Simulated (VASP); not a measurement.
# GeB6N8 (a cell with a defect) in VASP: settings compared

Aim: see how the results for GeB6N8 (a cell with a defect) move with the level of theory and the settings. Levels: PBEsol+D3(BJ), PBEsol. Tasks: single point.

Program: VASP 6.6.1. These are calculated values, not measurements. Logs are shortened: lines on timing, memory, paths and dates and some standing lists are left out, and cuts for length are marked.

## (1) The cell of the first run

The cell holds a defect, 15 atoms: a = 5.099 Å, b = 5.099 Å, c = 5.099 Å, α = 60.00°, β = 60.00°, γ = 60.00°.

## (2) Single point, PBEsol+D3(BJ), collinear spin

INCAR

```
SYSTEM = GeB6N8
ALGO = Normal
EDIFF = 1E-6
ENCUT = 520
GGA = PS
GGA_COMPAT = .False.
ISIF = 2
ISMEAR = -1
ISPIN = 2
ISYM = 0
IVDW = 12
LASPH = .True.
LCHARG = .False.
LORBIT = 11
LREAL = .False.
LWAVE = .False.
MAGMOM = 0 0 0 0 0 0 0.429 0.429 0.429 0.429 0.429 0 0.429 0 0.429
NBANDS = 53
NELECT = 73.0
NELM = 200
PREC = Accurate
SIGMA = 0.05
```

KPOINTS

```
Automatic mesh
0
Gamma
  1 1 1
  0.25 0.25 0.25
```

POSCAR

```
GeB6N8
1.0
    0.0000000000      3.6057950000      3.6057950000
    3.6057950000      0.0000000000      3.6057950000
    3.6057950000      3.6057950000      0.0000000000
B Ge N
6 1 8
Direct
    0.9991170000      0.0028690000      0.9954900000
    0.4961940000      0.4972500000      0.0111810000
    0.0022740000      0.5094940000      0.9991800000
    0.4943960000      0.0057270000      0.5153710000
    0.5141150000      0.9872360000      0.0003160000
    0.9863450000      0.5121920000      0.4958680000
    0.4791620000      0.5004450000      0.5072470000
    0.1364500000      0.1369250000      0.1191240000
    0.6124890000      0.6346850000      0.6264140000
    0.1085860000      0.1276430000      0.6180570000
    0.6190380000      0.6239640000      0.1277650000
    0.1260290000      0.6238900000      0.1276530000
    0.6331210000      0.1225430000      0.6395020000
    0.6239880000      0.1269780000      0.1193890000
    0.1129230000      0.6184010000      0.6362990000
```

Potentials or basis: VASP PAW PBE potentials, release 64 (B, Ge_d, N).

The run is started by

```sh
$ cat potpaw_PBE.64/B/POTCAR potpaw_PBE.64/Ge_d/POTCAR potpaw_PBE.64/N/POTCAR > POTCAR
$ mpirun -np 1 vasp_std > vasp.out
```

OUTCAR:

```text
SYSTEM = GeB6N8
   EDIFF = 1E-6
   ENCUT = 520
   GGA = PS
   ISIF = 2
   ISMEAR = -1
   ISPIN = 2
   ISYM = 0
   IVDW = 12
   LASPH = .True.
   LORBIT = 11
   LREAL = .False.
   NELECT = 73.0
   NELM = 200
   PREC = Accurate
 IVDW          = 12

 ion  position               nearest neighbor table
   1  0.999  0.003  0.995-  14 1.56  10 1.57  12 1.58   8 1.65
   2  0.496  0.497  0.011-  11 1.52  12 1.54  14 1.54   9 1.60   7 2.50
   3  0.002  0.509  0.999-  15 1.51  12 1.53   8 1.55  11 1.60   7 2.47
   4  0.494  0.006  0.515-   9 1.55  13 1.58  10 1.61  14 1.65   7 2.46
   5  0.514  0.987  0.000-  13 1.50  11 1.51  14 1.54   8 1.58   7 2.54
   6  0.986  0.512  0.496-  12 1.53  15 1.56   9 1.56  10 1.60   7 2.51
   7  0.479  0.500  0.507-  15 1.53  11 1.58  13 1.58   9 1.61   4 2.46   3 2.47   2 2.50   6 2.51
                             5 2.54
   8  0.136  0.137  0.119-   3 1.55   5 1.58   1 1.65
   9  0.612  0.635  0.626-   4 1.55   6 1.56   2 1.60   7 1.61
  10  0.109  0.128  0.618-   1 1.57   6 1.60   4 1.61
  11  0.619  0.624  0.128-   5 1.51   2 1.52   7 1.58   3 1.60
  12  0.126  0.624  0.128-   3 1.53   6 1.53   2 1.54   1 1.58
  13  0.633  0.123  0.640-   5 1.50   7 1.58   4 1.58
  14  0.624  0.127  0.119-   5 1.54   2 1.54   1 1.56   4 1.65
  15  0.113  0.618  0.636-   3 1.51   7 1.53   6 1.56

IMPORTANT INFORMATION: All symmetrisations will be switched off!
NOSYMM: (Re-)initialisation of all symmetry stuff for point group C_1.

----------------------------------------------------------------------------------------

                                     Primitive cell

  volume of cell :      93.7633

  direct lattice vectors                    reciprocal lattice vectors
     0.000000000  3.605795000  3.605795000    -0.138665676  0.138665676  0.138665676
     3.605795000  0.000000000  3.605795000     0.138665676 -0.138665676  0.138665676
     3.605795000  3.605795000  0.000000000     0.138665676  0.138665676 -0.138665676

  length of vectors
     5.099364192  5.099364192  5.099364192     0.240175996  0.240175996  0.240175996

  position of ions in fractional coordinates (direct lattice)
     0.999117000  0.002869000  0.995490000
     0.496194000  0.497250000  0.011181000
     0.002274000  0.509494000  0.999180000
     0.494396000  0.005727000  0.515371000
     0.514115000  0.987236000  0.000316000
     0.986345000  0.512192000  0.495868000
     0.479162000  0.500445000  0.507247000
[... 339 lines left out ...]
 spin component 2

 k-point     1 :       0.2500    0.2500    0.2500
  band No.  band energies     occupation
      1     -16.3872      1.00000
      2     -16.3221      1.00000
      3     -16.2185      1.00000
      4     -15.7996      1.00000
      5     -15.7628      1.00000
      6     -12.6963      1.00000
[... 193 lines left out ...]
     47      17.9117      0.00000
     48      18.2000      0.00000
 [bands above 48 left out]

------------------------ aborting loop because EDIFF is reached ----------------------------------------

 Edisp (eV)   -2.45256

 E8    (eV) :    -1.2747

  FORCE on cell =-STRESS in cart. coord.  units (eV):
  Direction    XX          YY          ZZ          XY          YZ          ZX
  --------------------------------------------------------------------------------------
  -------------------------------------------------------------------------------------
  Total      45.82458    44.73065    49.93146    -4.59036    -0.74051    -3.84076
  in kB     783.02566   764.33308   853.20175   -78.43766   -12.65342   -65.62876
  external pressure =      800.19 kB  Pullay stress =        0.00 kB

 VOLUME and BASIS-vectors are now :
 -----------------------------------------------------------------------------
  energy-cutoff  :      520.00
  volume of cell :       93.76
      direct lattice vectors                 reciprocal lattice vectors
     0.000000000  3.605795000  3.605795000    -0.138665676  0.138665676  0.138665676
     3.605795000  0.000000000  3.605795000     0.138665676 -0.138665676  0.138665676
     3.605795000  3.605795000  0.000000000     0.138665676  0.138665676 -0.138665676

 POSITION                                       TOTAL-FORCE (eV/Angst)
 -----------------------------------------------------------------------------------
      3.59988      7.19214      3.61296         0.564243     -0.109824      1.415974
      1.83330      1.82949      3.58216        -1.344380     -1.104085      0.356552
      5.43997      3.61104      1.84533        -2.455230     -0.051145     -1.314491
      1.87897      3.64101      1.80334        -0.132061     -0.976502     -0.070999
      3.56091      1.85493      5.41356         1.842937     -2.759723      0.771924
      3.63486      5.34456      5.40342         0.261509      2.634291     -0.804785
      3.63353      3.55679      3.53226        -0.445590      2.718537      0.668264
      0.92326      0.92155      0.98573        -2.630911     -2.230850      0.288082
      4.54726      4.46723      4.49705         5.966969      5.726769      6.149817
      2.68884      2.62013      0.85179         2.469714      3.309532      3.302710
      2.71058      2.69282      4.48201        -6.649229     -5.194713      6.521977
      2.70991      0.91473      2.70405         1.255463     -0.814317      0.689637
      2.74778      4.58882      2.72477        -5.551243      3.410010     -8.410497
      0.88835      2.68047      2.70783         0.972977      2.476157      0.140109
      4.52419      2.70154      2.63700         5.874831     -7.034138     -9.704275
 -----------------------------------------------------------------------------------
    total drift:                                0.000681      0.000431     -0.000553

  FREE ENERGIE OF THE ION-ELECTRON SYSTEM (eV)
  ---------------------------------------------------
  free  energy   TOTEN  =      -105.5722364799 eV

  energy  without entropy=     -105.5450346938  energy(sigma->0) =     -105.55863559

 total charge

# of ion       s       p       d       tot
------------------------------------------
    1        0.642   1.361   0.000   2.003
    2        0.660   1.436   0.000   2.096
    3        0.662   1.447   0.000   2.109
    4        0.640   1.348   0.000   1.989
    5        0.670   1.483   0.000   2.153
    6        0.653   1.414   0.000   2.066
    7        1.185   2.352  11.077  14.615
    8        1.200   2.666   0.000   3.867
    9        1.196   2.951   0.000   4.148
   10        1.208   2.646   0.000   3.854
   11        1.204   2.993   0.000   4.197
   12        1.183   2.874   0.000   4.057
   13        1.218   2.876   0.000   4.095
   14        1.179   2.836   0.000   4.016
   15        1.211   2.952   0.000   4.163
--------------------------------------------------
tot         14.712  33.636  11.077  59.425

 magnetization (x)

# of ion       s       p       d       tot
------------------------------------------
    1       -0.003  -0.002   0.000  -0.005
    2       -0.000   0.000   0.000  -0.000
    3       -0.002  -0.005   0.000  -0.007
    4       -0.002  -0.002   0.000  -0.004
    5       -0.002  -0.005   0.000  -0.007
    6       -0.002  -0.004   0.000  -0.006
    7       -0.001  -0.001   0.015   0.013
    8        0.017   0.306   0.000   0.322
    9        0.000   0.003   0.000   0.003
   10        0.022   0.260   0.000   0.282
   11       -0.000   0.003   0.000   0.003
   12       -0.000   0.006   0.000   0.006
   13        0.006   0.111   0.000   0.116
   14        0.000   0.009   0.000   0.009
   15        0.002   0.068   0.000   0.070
--------------------------------------------------
tot          0.034   0.748   0.015   0.796
```

OSZICAR:

```text
N       E                     dE             d eps       ncg     rms          rms(c)
DAV:   1     0.519990837677E+03    0.51999E+03   -0.37249E+04  1257   0.248E+03
DAV:   2    -0.331486592383E+02   -0.55314E+03   -0.51308E+03  1049   0.712E+02
DAV:   3    -0.111894283790E+03   -0.78746E+02   -0.77495E+02   991   0.150E+02
DAV:   4    -0.116041290612E+03   -0.41470E+01   -0.41300E+01  1096   0.371E+01
DAV:   5    -0.116136064019E+03   -0.94773E-01   -0.94639E-01  1056   0.537E+00    0.239E+01
DAV:   6    -0.104199558425E+03    0.11937E+02   -0.29918E+01  1256   0.362E+01    0.105E+01
DAV:   7    -0.103354911064E+03    0.84465E+00   -0.40013E+00  1144   0.990E+00    0.638E+00
DAV:   8    -0.103144323313E+03    0.21059E+00   -0.69236E-01  1160   0.495E+00    0.307E+00
DAV:   9    -0.103123887304E+03    0.20436E-01   -0.17077E-01  1112   0.246E+00    0.106E+00
DAV:  10    -0.103119206032E+03    0.46813E-02   -0.67770E-02  1096   0.124E+00    0.670E-01
DAV:  11    -0.103119626697E+03   -0.42067E-03   -0.11151E-02  1056   0.573E-01    0.348E-01
DAV:  12    -0.103119674863E+03   -0.48167E-04   -0.16696E-03  1104   0.207E-01    0.186E-01
DAV:  13    -0.103119656188E+03    0.18676E-04   -0.84222E-04  1192   0.136E-01    0.108E-01
DAV:  14    -0.103119682500E+03   -0.26312E-04   -0.21369E-04  1016   0.696E-02    0.560E-02
DAV:  15    -0.103119671124E+03    0.11376E-04   -0.13059E-04  1200   0.467E-02    0.251E-02
DAV:  16    -0.103119674627E+03   -0.35037E-05   -0.27131E-05  1104   0.248E-02    0.206E-02
DAV:  17    -0.103119672824E+03    0.18036E-05   -0.19445E-05  1032   0.159E-02    0.956E-03
DAV:  18    -0.103119672597E+03    0.22682E-06   -0.45463E-06   800   0.916E-03
   1 F= -.10557224E+03 E0= -.10555864E+03  d E =-.272018E-01  mag=     0.9999
```

It took 2.2 min on 1 thread of Intel Xeon 8481C, shared host; peak memory 0.32 GiB.

What came out:

```yaml
Free_energy: -105.5722 eV
Largest_force: 13.348 eV/Å
Net_moment: 1.00 μB per cell
Site_moments: B -0.01, -0.00 (each value once); Ge +0.01; N +0.32, +0.00, +0.28, +0.01, +0.12, +0.07 (each value once) μB
Valence_electrons_inside_the_program's_atomic_spheres: B 2.00, 2.10, 2.11, 1.99, 2.15, 2.07; Ge 14.62; N 3.87, 4.15, 3.85, 4.20, 4.06, 4.09, 4.02, 4.16
Dispersion_energy_per_atom: -0.164 eV
```

Forces in eV/Å, atoms in the order of the input:
```
B    0.564 -0.110  1.416
B   -1.344 -1.104  0.357
B   -2.455 -0.051 -1.314
B   -0.132 -0.977 -0.071
B    1.843 -2.760  0.772
B    0.262  2.634 -0.805
Ge  -0.446  2.719  0.668
N   -2.631 -2.231  0.288
N    5.967  5.727  6.150
N    2.470  3.310  3.303
N   -6.649 -5.195  6.522
N    1.255 -0.814  0.690
N   -5.551  3.410 -8.410
N    0.973  2.476  0.140
N    5.875 -7.034 -9.704
```

Levels at points of the mesh, in eV from the Fermi level:
Spin up:
```tsv
k point	band 33	band 34	band 35	band 36	band 37	band 38	band 39	band 40	band 41	band 42
(0.25, 0.25, 0.25)	-3.39	-3.15	-1.84	-0.71	-0.46	2.64	3.17	3.45	6.26	6.54
```
Spin down:
```csv
k point,band 32,band 33,band 34,band 35,band 36,band 37,band 38,band 39,band 40,band 41
"(0.25, 0.25, 0.25)",-4.16,-3.28,-2.99,-1.11,-0.24,0.05,2.70,3.21,3.48,6.28
```

Caveat: the k points lie up to 0.75 Å⁻¹ apart; the cell carries a net charge on a neutralising background, which shifts energy and pressure; the cell is charged against a uniform background, so pressure and absolute levels hang on convention; the PAW data sets were made with another functional, which shifts forces and pressure a little.

## (3) Single point, PBEsol, collinear spin

INCAR

```
SYSTEM = GeB6N8
ALGO     = Normal         ! electronic algorithm
EDIFF    = 1E-6           ! SCF threshold, eV
ENCUT    = 520            ! plane-wave cutoff, eV
GGA      = PS             ! functional
GGA_COMPAT= .FALSE.      
ISIF     = 2              ! what is computed and relaxed
ISMEAR   = -1             ! smearing method
ISPIN    = 2              ! spin polarisation
ISYM     = 0            
LASPH    = .TRUE.         ! aspherical terms in the spheres
LCHARG   = .FALSE.        ! write CHGCAR
LORBIT   = 11             ! projections on sites
LREAL    = .FALSE.        ! projectors in reciprocal space
LWAVE    = .FALSE.        ! write WAVECAR
MAGMOM   = 0 0 0 0 0 0 0.429 0.429 0.429 0.429 0.429 0 0.429 0 0.429 ! initial moments
NBANDS   = 53             ! bands
NELECT   = 73.0         
NELM     = 200            ! most SCF steps
PREC     = Accurate       ! precision mode
SIGMA    = 0.05           ! smearing width, eV
```

KPOINTS is that of step 2.

POSCAR is that of step 2.

Potentials or basis: VASP PAW PBE potentials, release 64 (B, Ge_d, N).

The run is started by

```sh
$ cat potpaw_PBE.64/B/POTCAR potpaw_PBE.64/Ge_d/POTCAR potpaw_PBE.64/N/POTCAR > POTCAR
$ mpirun -np 1 vasp_std > vasp.out
```

Run time: 71 s. Hardware: 1 thread of Intel Xeon (Emerald Rapids), shared host; peak memory 0.29 GiB.

The run converged. Its results:

```yaml
Free_energy: -103.1197 eV
Largest_force: 13.349 eV/Å
Net_moment: 1.00 μB per cell
Site_moments: B -0.01, -0.00 (each value once); Ge +0.01; N +0.32, +0.00, +0.28, +0.01, +0.12, +0.07 (each value once) μB
Valence_electrons_inside_the_program's_atomic_spheres: B 2.00, 2.10, 2.11, 1.99, 2.15, 2.07; Ge 14.62; N 3.87, 4.15, 3.85, 4.20, 4.06, 4.09, 4.02, 4.16
```

Forces in eV/Å, atoms in the order of the input:
```
B    0.564 -0.110  1.416
B   -1.345 -1.104  0.357
B   -2.455 -0.051 -1.314
B   -0.132 -0.976 -0.071
B    1.843 -2.760  0.772
B    0.262  2.634 -0.805
Ge  -0.445  2.718  0.669
N   -2.631 -2.231  0.289
N    5.968  5.728  6.150
N    2.470  3.309  3.304
N   -6.650 -5.196  6.522
N    1.254 -0.813  0.690
N   -5.551  3.410 -8.412
N    0.974  2.475  0.140
N    5.875 -7.034 -9.705
```

Levels at points of the mesh, in eV from the Fermi level:
Spin up:
| k point | band 33 | band 34 | band 35 | band 36 | band 37 | band 38 | band 39 | band 40 | band 41 | band 42 |
| --- | --- | --- | --- | --- | --- | --- | --- | --- | --- | --- |
| (0.25, 0.25, 0.25) | -3.39 | -3.15 | -1.84 | -0.71 | -0.46 | 2.64 | 3.17 | 3.45 | 6.26 | 6.54 |
Spin down:
```tsv
k point	band 34	band 35	band 36	band 37	band 38	band 39
(0.25, 0.25, 0.25)	-2.99	-1.11	-0.24	0.05	2.70	3.21
```

Caveat: the k points lie up to 0.75 Å⁻¹ apart; the cell carries a net charge on a neutralising background, which shifts energy and pressure; the cell is charged against a uniform background, so pressure and absolute levels hang on convention; the PAW data sets were made with another functional, which shifts forces and pressure a little.
